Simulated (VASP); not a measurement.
Wanted: the native input for a VASP 6.6.1 run.

```yaml
Task: single point
Functional: PBE
Dispersion: D3(BJ)
Potentials_or_basis: VASP PAW PBE potentials, release 64 (As)
Cutoff: 400 eV
k_mesh: 12 × 12 × 1
Occupations: gaussian, width 0.04 eV
Spin: no spin polarisation
Dipole_correction: yes
Further_INCAR_settings: ALGO = Normal; EDIFF = 1e-06; NBANDS = 12; NELMDL = -8
```

The structure of As lies in POSCAR:

```
As
1.0
    3.5708955074      0.0000000000      0.0000000000
   -1.7854477537      3.0924862237      0.0000000000
    0.0000000000      0.0000000000     24.0261925756
As
2
Direct
    0.3333333333      0.6666666667      0.6479775483
    0.6666666667      0.3333333333      0.7060832437
```

These files were run (other wordings do the same):

INCAR

```
PREC = Accurate
ENCUT = 400
EDIFF = 1E-6
ISMEAR = 0
SIGMA = 0.04
LREAL = F
LASPH = T
NELM = 120
ALGO = Normal
ISIF = 2
LWAVE = F
LCHARG = F
LDIPOL = T
IDIPOL = 3
DIPOL = 0.5 0.5 0.677
GGA = PE
IVDW = 12
NBANDS = 12
GGA_COMPAT = F
NELMDL = -8
```

KPOINTS

```
regular mesh
0
Gamma
  12 12 1
```

Potentials or basis: VASP PAW PBE potentials, release 64 (As).

Command:

```console
$ cat potpaw_PBE.64/As/POTCAR > POTCAR
$ mpirun -np 1 vasp_std > vasp.out
```

It gave:

The largest force is 0.119 eV/Å and the band gap on the k mesh is 1.56 eV (least direct gap 2.04 eV). The dispersion energy per atom is -0.212 eV.

It took 56 s on 1 thread of Intel Xeon 8481C, with other jobs on the host, peak memory 0.29 GiB.
